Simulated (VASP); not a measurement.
# Cr (Im-3m) in VASP: a series of runs, part 2 of 2

VASP 6.6.1.

### 5 Single point, r2SCAN

POSCAR reads:

```
Cr
1.0
   -1.4149597590      1.4149597590      1.4149597590
    1.4149597590     -1.4149597590      1.4149597590
    1.4149597590      1.4149597590     -1.4149597590
Cr
1
Direct
    0.0000000000      0.0000000000      0.0000000000
```

INCAR.step1 reads:

```
SYSTEM = Cr
  ALGO = Normal
  EDIFF = 1E-5
  ENCUT = 550
  GGA = PE
  GGA_COMPAT = .False.
  ISMEAR = -1
  LASPH = .True.
  LCHARG = .False.
  LREAL = .False.
  LWAVE = .True.
  NBANDS = 12
  NELM = 120
  PREC = Accurate
  SIGMA = 0.1
```

INCAR.step2 reads:

```
SYSTEM = Cr
  ALGO = Normal
  EDIFF = 1E-6
  ENCUT = 550
  GGA_COMPAT = .False.
  ISIF = 2
  ISMEAR = -1
  ISTART = 1
  LASPH = .True.
  LCHARG = .False.
  LMIXTAU = .True.
  LREAL = .False.
  LWAVE = .False.
  METAGGA = R2SCAN
  NBANDS = 12
  NELM = 120
  PREC = Accurate
  SIGMA = 0.1
```

KPOINTS reads:

```
k-points
0
Gamma
  5 5 5
  0 0 0
```

Potentials or basis: VASP PAW PBE potentials, release 64 (Cr_pv).

Started as:

```console
$ cat potpaw_PBE.64/Cr_pv/POTCAR > POTCAR
$ cp INCAR.step1 INCAR
$ mpirun -np 1 vasp_std > vasp.out
$ cp INCAR.step2 INCAR
$ mpirun -np 1 vasp_std > vasp.out
```

OUTCAR:

```text
SYSTEM = Cr
   EDIFF = 1E-6
   ENCUT = 550
   ISIF = 2
   ISMEAR = -1
   ISTART = 1
   LASPH = .True.
   LREAL = .False.
   METAGGA = R2SCAN
   NELM = 120
   PREC = Accurate

 ion  position               nearest neighbor table
   1  0.000  0.000  0.000-

  LATTYP: Found a body centered cubic cell.
 ALAT       =     2.8299195180

  Lattice vectors:

 A1 = (  -1.4149597590,   1.4149597590,   1.4149597590)
 A2 = (   1.4149597590,  -1.4149597590,   1.4149597590)
 A3 = (   1.4149597590,   1.4149597590,  -1.4149597590)

Analysis of symmetry for initial positions (statically):
=====================================================================
 Subroutine PRICEL returns:
 Original cell was already a primitive cell.

 Routine SETGRP: Setting up the symmetry group for a
 body centered cubic supercell.

 Subroutine GETGRP returns: Found 48 space group operations
 (whereof 48 operations were pure point group operations)
 out of a pool of 48 trial point group operations.

The static configuration has the point symmetry O_h .

Analysis of symmetry for dynamics (positions and initial velocities):
=====================================================================
 Subroutine PRICEL returns:
 Original cell was already a primitive cell.

 Routine SETGRP: Setting up the symmetry group for a
 body centered cubic supercell.

 Subroutine GETGRP returns: Found 48 space group operations
 (whereof 48 operations were pure point group operations)
 out of a pool of 48 trial point group operations.

The dynamic configuration has the point symmetry O_h .

 Subroutine INISYM returns: Found 48 space group operations
 (whereof 48 operations are pure point group operations),
 and found     1 'primitive' translations

----------------------------------------------------------------------------------------

                                     Primitive cell

  volume of cell :      11.3316

  direct lattice vectors                    reciprocal lattice vectors
    -1.414959759  1.414959759  1.414959759     0.000000000  0.353366940  0.353366940
     1.414959759 -1.414959759  1.414959759     0.353366940  0.000000000  0.353366940
     1.414959759  1.414959759 -1.414959759     0.353366940  0.353366940  0.000000000

  length of vectors
     2.450782193  2.450782193  2.450782193     0.499736319  0.499736319  0.499736319

  position of ions in fractional coordinates (direct lattice)
     0.000000000  0.000000000  0.000000000

  ion indices of the primitive-cell ions
   primitive index   ion index
                 1           1

----------------------------------------------------------------------------------------

 KPOINTS: k-points

Automatic generation of k-mesh.
 Grid dimensions read from file:
 generate k-points for:    5    5    5

 Generating k-lattice:

  Cartesian coordinates                     Fractional coordinates (reciprocal lattice)
     0.000000000  0.070673388  0.070673388     0.200000000  0.000000000  0.000000000
     0.070673388  0.000000000  0.070673388     0.000000000  0.200000000  0.000000000
     0.070673388  0.070673388  0.000000000     0.000000000  0.000000000  0.200000000

  Length of vectors
     0.099947264  0.099947264  0.099947264

  Shift w.r.t. Gamma in fractional coordinates (k-lattice)
     0.000000000  0.000000000  0.000000000

 Subroutine IBZKPT returns following result:
 ===========================================

 Found     10 irreducible k-points:

 Following reciprocal coordinates:
            Coordinates               Weight
  0.000000  0.000000  0.000000      1.000000
  0.200000  0.000000  0.000000     12.000000
  0.400000  0.000000  0.000000     12.000000
  0.200000  0.200000  0.000000     24.000000
  0.400000  0.200000  0.000000     24.000000
  0.200000  0.200000  0.200000      8.000000
 -0.200000  0.200000  0.200000      6.000000
 -0.400000  0.400000  0.200000     24.000000
 -0.400000 -0.400000  0.200000      8.000000
 -0.400000  0.400000  0.400000      6.000000
   k-points           NKPTS =     10   k-points in BZ     NKDIM =     10   number of bands    NBANDS=     12
   number of dos      NEDOS =    301   number of ions     NIONS =      1
   total plane-waves  NPLWV =   8000
   dimension x,y,z NGX =    20 NGY =   20 NGZ =   20
   dimension x,y,z NGXF=    40 NGYF=   40 NGZF=   40
   ions per type =               1
   NGX,Y,Z   is equivalent  to a cutoff of  13.57, 13.57, 13.57 a.u.
   NGXF,Y,Z  is equivalent  to a cutoff of  27.13, 27.13, 27.13 a.u.
 SYSTEM =  Cr
   PREC   = accura    normal or accurate (medium, high low for compatibility)
   ISTART =      1    job   : 0-new  1-cont  2-samecut
   ICHARG =      0    charge: 1-file 2-atom 10-const
   ISPIN  =      1    spin polarized calculation?
   LNONCOLLINEAR =      F non collinear calculations
   LSORBIT =      F    spin-orbit coupling
   LASPH  =      T    aspherical Exc in radial PAW
   ENCUT  =  550.0 eV  40.42 Ry    6.36 a.u.   4.69  4.69  4.69*2*pi/ulx,y,z
   NELM   =    120;   NELMIN=  2; NELMDL=  0     # of ELM steps
   EDIFF  = 0.1E-05   stopping-criterion for ELM
   LREAL  =      F    real-space projection
   EDIFFG = 0.1E-04   stopping-criterion for IOM
   NSW    =      0    number of steps for IOM
   IBRION =     -1    ionic relax: 0-MD 1-quasi-New 2-CG
   NFREE  =      0    steps in history (QN), initial steepest desc. (CG)
   ISIF   =      2    stress and relaxation
   ISYM   =      2    0-nonsym 1-usesym 2-fastsym
   POTIM  = 0.5000    time-step for ionic-motion
   TEBEG  =    0.0;   TEEND  =   0.0 temperature during run
   PSTRESS=    0.0 pullay stress
   NELECT =      12.0000    total number of electrons
   NUPDOWN=      -1.0000    fix difference up-down
   EMIN   =  10.00;   EMAX   =-10.00  energy-range for DOS
   EFERMI =   0.00;   METHOD = LEGACY
   ISMEAR =    -1;   SIGMA  =   0.10  broadening in eV -4-tet -1-fermi 0-gaus
   EFERMI_NEDOS =   21; number of points for ismear=-14 and -15
   IALGO  =     38    algorithm
   IMIX   =      4    mixing-type and parameters
     AMIX     =   0.40;   BMIX     =  1.00
     AMIX_MAG =   1.60;   BMIX_MAG =  1.00
  volume/ion in A,a.u.               =      11.33        76.47
  Fermi-wavevector in a.u.,A,eV,Ry     =   1.668673  3.153334 37.884995  2.784469
  Thomas-Fermi vector in A             =   2.754479
   LORBIT       =      0    0 simple, 1 ext, 2 COOP (PROOUT), +10 PAW based schemes
   METAGGA = R2SCAN    functional components
   LHFCALC =     F    Hartree Fock is set to
   AEXX    =    0.0000 exact exchange contribution
   IVDW    =     0    specifies the selected vdW correction
   LEPSILON=     F    determine dielectric tensor
   LRPA    =     F    only Hartree local field effects (RPA)
 non-spin polarized calculation
  energy-cutoff  :      550.00
  volume of cell :       11.33
 maximum number of plane-waves:       342
   NGX =  9   NGY =  9   NGZ =  9

 number of electron      12.0000002 magnetization

 Free energy of the ion-electron system (eV)
  ---------------------------------------------------
  ext. energy  EPLUGINS =         0.00000000
  ---------------------------------------------------
  free energy    TOTEN  =       -14.81831311 eV

  energy without entropy =      -14.78818199  energy(sigma->0) =      -14.80324755

 E-fermi :  11.1790     XC(G=0): -15.1126

 val. band max:       11.1210230205   @ k =   0.4000   0.0000   0.0000
 cond. band min:      11.3432345340   @ k =  -0.2000   0.2000   0.2000
 fundamental gap:      0.2222115135
 Fermi energy:        11.1789927185

 k-point     1 :       0.0000    0.0000    0.0000
  band No.  band energies     occupation
      1     -33.1226      2.00000
      2     -33.1226      2.00000
      3     -33.1226      2.00000
      4       2.7021      2.00000
      5      10.2010      1.99989
      6      10.2010      1.99989
      7      10.2010      1.99989
      8      12.6229      0.00000
      9      12.6229      0.00000
     10      14.4010      0.00000
     11      34.4427      0.00000
     12      34.4427      0.00000
[... 121 lines left out ...]
 k-point    10 :      -0.4000    0.4000    0.4000
  band No.  band energies     occupation
      1     -33.8163      2.00000
      2     -33.7458      2.00000
      3     -33.7458      2.00000
      4       7.1204      2.00000
      5       7.1507      2.00000
      6      12.7488      0.00000
      7      12.7488      0.00000
      8      13.3770      0.00000
      9      14.3211      0.00000
     10      19.1685      0.00000
     11      24.2736      0.00000
     12      24.2736      0.00000

------------------------ aborting loop because EDIFF is reached ----------------------------------------

  FORCE on cell =-STRESS in cart. coord.  units (eV):
  Direction    XX          YY          ZZ          XY          YZ          ZX
  --------------------------------------------------------------------------------------
  -------------------------------------------------------------------------------------
  Total        0.0130022      0.0130022      0.0130022     -0.0000000      0.0000000     -0.0000000
  in kB        1.8383791      1.8383791      1.8383791     -0.0000000      0.0000000     -0.0000000
  external PRESSURE =       1.8383791 kB  Pullay stress =       0.0000000 kB

 VOLUME and BASIS-vectors are now :
 -----------------------------------------------------------------------------
  energy-cutoff  :      550.00
  volume of cell :       11.33
      direct lattice vectors                 reciprocal lattice vectors
    -1.414959759  1.414959759  1.414959759     0.000000000  0.353366940  0.353366940
     1.414959759 -1.414959759  1.414959759     0.353366940  0.000000000  0.353366940
     1.414959759  1.414959759 -1.414959759     0.353366940  0.353366940  0.000000000

 POSITION                                       TOTAL-FORCE (eV/Angst)
 -----------------------------------------------------------------------------------
      0.00000      0.00000      0.00000         0.000000      0.000000      0.000000
 -----------------------------------------------------------------------------------
    total drift:                               -0.000000     -0.000000      0.000000

  FREE ENERGIE OF THE ION-ELECTRON SYSTEM (eV)
  ---------------------------------------------------
  free  energy   TOTEN  =       -14.8183131095 eV

  energy  without entropy=      -14.7881819905  energy(sigma->0) =      -14.80324755
```

Wall time 26 s (1 thread of Intel Xeon 8259CL, shared host); peak memory 0.09 GiB.

What came out:

* Free energy: -14.8183 eV
* Pressure: 0.2 GPa
* Band gap on the k mesh: zero (bands 6 and 7 overlap by 2.55 eV)

Caveat: the k points lie up to 0.63 Å⁻¹ apart, too coarse for converged energies and pressures of a metal; the PAW data sets were made with another functional, which shifts forces and pressure a little; the run has no spin polarisation. Spin polarisation is off, so any magnetic state and its effect on volume and gap are missing.

### 6 Single point, r2SCAN

POSCAR is that of step 5.

INCAR.step1 reads:

```
SYSTEM = Cr
PREC     = Accurate       ! precision mode
ENCUT    = 550            ! plane-wave cutoff, eV
ISMEAR   = -1             ! smearing method
SIGMA    = 0.1            ! smearing width, eV
LREAL    = .False.        ! projectors in reciprocal space
LASPH    = .True.         ! aspherical terms in the spheres
NELM     = 120            ! most SCF steps
NBANDS   = 12             ! bands
GGA      = PE             ! functional
ALGO     = Normal         ! electronic algorithm
EDIFF    = 1E-5           ! SCF threshold, eV
LWAVE    = .True.         ! write WAVECAR
LCHARG   = .False.        ! write CHGCAR
GGA_COMPAT= .False.
```

INCAR.step2 reads:

```
SYSTEM = Cr
PREC     = Accurate       ! precision mode
ENCUT    = 550            ! plane-wave cutoff, eV
EDIFF    = 1E-6           ! SCF threshold, eV
ISMEAR   = -1             ! smearing method
SIGMA    = 0.1            ! smearing width, eV
LREAL    = .False.        ! projectors in reciprocal space
LASPH    = .True.         ! aspherical terms in the spheres
NELM     = 120            ! most SCF steps
ALGO     = Normal         ! electronic algorithm
ISIF     = 2              ! what is computed and relaxed
LWAVE    = .False.        ! write WAVECAR
LCHARG   = .False.        ! write CHGCAR
METAGGA  = R2SCAN         ! meta-GGA
LMIXTAU  = .True.       
NBANDS   = 12             ! bands
ISTART   = 1            
GGA_COMPAT= .False.
```

KPOINTS reads:

```
regular mesh
0
Gamma
  7 7 7
  0 0 0
```

Potentials or basis: VASP PAW PBE potentials, release 64 (Cr_pv).

Started as:

```console
$ cat potpaw_PBE.64/Cr_pv/POTCAR > POTCAR
$ cp INCAR.step1 INCAR
$ mpirun -np 1 vasp_std > vasp.out
$ cp INCAR.step2 INCAR
$ mpirun -np 1 vasp_std > vasp.out
```

OUTCAR:

```text
SYSTEM = Cr
   PREC = Accurate
   ENCUT = 550
   EDIFF = 1E-6
   ISMEAR = -1
   LREAL = .False.
   LASPH = .True.
   NELM = 120
   ISIF = 2
   METAGGA = R2SCAN
   ISTART = 1

 ion  position               nearest neighbor table
   1  0.000  0.000  0.000-

  LATTYP: Found a body centered cubic cell.
 ALAT       =     2.8299195180

  Lattice vectors:

 A1 = (  -1.4149597590,   1.4149597590,   1.4149597590)
[... 472 lines left out ...]
     10      20.4526      0.00000
     11      23.4074      0.00000
     12      23.4074      0.00000

------------------------ aborting loop because EDIFF is reached ----------------------------------------

  FORCE on cell =-STRESS in cart. coord.  units (eV):
  Direction    XX          YY          ZZ          XY          YZ          ZX
  --------------------------------------------------------------------------------------
  -------------------------------------------------------------------------------------
  Total        0.0351183      0.0351183      0.0351183      0.0000000      0.0000000      0.0000000
  in kB        4.9653718      4.9653718      4.9653718      0.0000000      0.0000000      0.0000000
  external PRESSURE =       4.9653718 kB  Pullay stress =       0.0000000 kB

 VOLUME and BASIS-vectors are now :
 -----------------------------------------------------------------------------
  energy-cutoff  :      550.00
  volume of cell :       11.33
      direct lattice vectors                 reciprocal lattice vectors
    -1.414959759  1.414959759  1.414959759     0.000000000  0.353366940  0.353366940
     1.414959759 -1.414959759  1.414959759     0.353366940  0.000000000  0.353366940
     1.414959759  1.414959759 -1.414959759     0.353366940  0.353366940  0.000000000

 POSITION                                       TOTAL-FORCE (eV/Angst)
 -----------------------------------------------------------------------------------
      0.00000      0.00000      0.00000        -0.000000     -0.000000      0.000000
 -----------------------------------------------------------------------------------
    total drift:                               -0.000000     -0.000000      0.000000

  FREE ENERGIE OF THE ION-ELECTRON SYSTEM (eV)
  ---------------------------------------------------
  free  energy   TOTEN  =       -14.7958011625 eV

  energy  without entropy=      -14.7647538526  energy(sigma->0) =      -14.78027751
```

It took 39 s on 1 thread of Intel Xeon 8259CL, shared host; peak memory 0.1 GiB.

What came out:

```yaml
Free_energy: -14.7958 eV
Pressure: 0.5 GPa
Band_gap_on_the_k_mesh: zero (bands 6 and 7 overlap by 2.99 eV)
```

Levels at points of the mesh, in eV from the Fermi level:
```
           k point  band 4  band 5  band 6  band 7  band 8  band 9
(0.00, 0.00, 0.00)   -8.57   -1.03   -1.03   -1.03    1.40    1.40
```

Caveat: the k points lie up to 0.45 Å⁻¹ apart, too coarse for converged energies and pressures of a metal; the PAW data sets were made with another functional, which shifts forces and pressure a little; the run has no spin polarisation.

### 7 The runs side by side

| potentials or basis | k mesh | cutoff (eV) | smearing | gap on the mesh (eV) | pressure (GPa) |
| --- | --- | --- | --- | --- | --- |
| VASP PAW PBE potentials, release 64 (Cr_sv) | 15 × 15 × 15 | 770 | fermi-dirac 0.6 eV | none | 11.1 |
| VASP PAW PBE potentials, release 64 (Cr_pv) | 2 × 2 × 2 | 550 | fermi-dirac 0.1 eV | none | 13.9 |
| VASP PAW PBE potentials, release 64 (Cr_pv) | 4 × 4 × 4 | 550 | fermi-dirac 0.1 eV | none | -1.1 |
| VASP PAW PBE potentials, release 64 (Cr_pv) | 5 × 5 × 5 | 550 | fermi-dirac 0.1 eV | none | 0.2 |
| VASP PAW PBE potentials, release 64 (Cr_pv) | 7 × 7 × 7 | 550 | fermi-dirac 0.1 eV | none | 0.5 |

Alike in all rows: task single point; level r2SCAN; no spin polarisation; cell as given.

Caveats: some runs use coarse meshes; the PAW data sets were made with another functional, which shifts forces and pressure a little; the run has no spin polarisation; the cell stands under pressure (at least some runs); so wide a smearing shifts energies and pressures (at least some runs).

Total energies depend on the potentials used, so only differences within one code and one set of settings carry meaning.

The gap in the log of VASP goes by the Fermi energy; the results here count the filled bands.